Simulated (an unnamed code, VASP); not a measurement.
KZnF3: VASP beside the unnamed code

The input POSCAR:

```
KZnF3
1.0
    4.0461680383      0.0000000000      0.0000000000
    0.0000000000      4.0461680383      0.0000000000
    0.0000000000      0.0000000000      4.0461680383
K Zn F
1 1 3
Direct
    0.0000000000      0.0000000000      0.0000000000
    0.5000000000      0.5000000000      0.5000000000
    0.5000000000      0.5000000000      0.0000000000
    0.0000000000      0.5000000000      0.5000000000
    0.5000000000      0.0000000000      0.5000000000
```

INCAR.step1

```
PREC = Accurate
ENCUT = 520
EDIFF = 1E-5
ISMEAR = 0
SIGMA = 0.01
LREAL = False
LASPH = True
NELM = 80
ALGO = Normal
ISIF = 2
LWAVE = True
LCHARG = False
GGA = PE
NBANDS = 29
```

File INCAR.step2:

```
PREC = Accurate
ENCUT = 520
EDIFF = 1E-6
ISMEAR = 0
SIGMA = 0.01
LREAL = False
LASPH = True
NELM = 80
ALGO = Normal
ISIF = 2
LWAVE = False
LCHARG = False
GGA = PE
LHFCALC = True
HFSCREEN = 0.2079
PRECFOCK = Fast
ISTART = 1
NBANDS = 29
```

Contents of KPOINTS:

```
Automatic mesh
0
Gamma
  4 4 4
```

Input for the unnamed code:

```yaml
crystal:
  lattice:
    - [4.0461680383, 0.0, 0.0]
    - [0.0, 4.0461680383, 0.0]
    - [0.0, 0.0, 4.0461680383]
  atoms:
    - { symbol: K, position: [0.0, 0.0, 0.0] }
    - { symbol: Zn, position: [0.5, 0.5, 0.5] }
    - { symbol: F, position: [0.5, 0.5, 0.0] }
    - { symbol: F, position: [0.0, 0.5, 0.5] }
    - { symbol: F, position: [0.5, 0.0, 0.5] }
kpoints:
  mp_grid: { grid: [4, 4, 4] }
  band_path:
    path: [[0.0, 0.0, 0.0], [0.0, 0.5, 0.0], [0.5, 0.5, 0.0], [0.5, 0.5, 0.5]]
    npoints: 1
hamiltonian:
  xc: hse06
scf:
  occupations: { method: fixed }
  n_extra_bands: 5
output:
  forces: true
  stress: true
  eigenvalues: true
  write_density: true
  write_potential: true
  elf: true
  volumetric_format: npy
```

Alike in both runs: task single point; functional HSE06; k mesh 4 × 4 × 4; no spin polarisation.

|  | VASP | unnamed code |
| --- | --- | --- |
| version | VASP 6.6.1 | unnamed code |
| potentials or method | VASP PAW PBE potentials, release 64 (K_sv, Zn, F) | plane waves, PAW |
| plane-wave cutoff (eV) | 520 | 420 |
| occupations | gaussian, width 0.01 eV | fixed |
| valence electrons in the cell | 42 | 42 |

|  | VASP | unnamed code | unnamed code less VASP |
| --- | --- | --- | --- |
| gap on the k mesh at the Fermi level (eV) | 6.24 | 6.36 | +0.121 |
| pressure (GPa) | 2.6 | 2.0 | -0.59 |

The unnamed code's warnings: stress exchange threshold loose, stress scf threshold loose.

Cost of the runs:

|  | VASP | unnamed code |
| --- | --- | --- |
| wall time | not given | 31 s |
| run on | 1 core | 2 threads |
| processor | AMD EPYC 7R13 (Zen 3) | AMD EPYC 7R13 (Zen 3) |
| GPUs | none | 1 NVIDIA H100 GPU |
| launch command | `mpirun -np 1 vasp_std > vasp.out` | not recorded |

Each time is that of a single run on a host shared with other jobs, which can slow it. A run may also have computed things that aren't shown. The unnamed code was a development build.
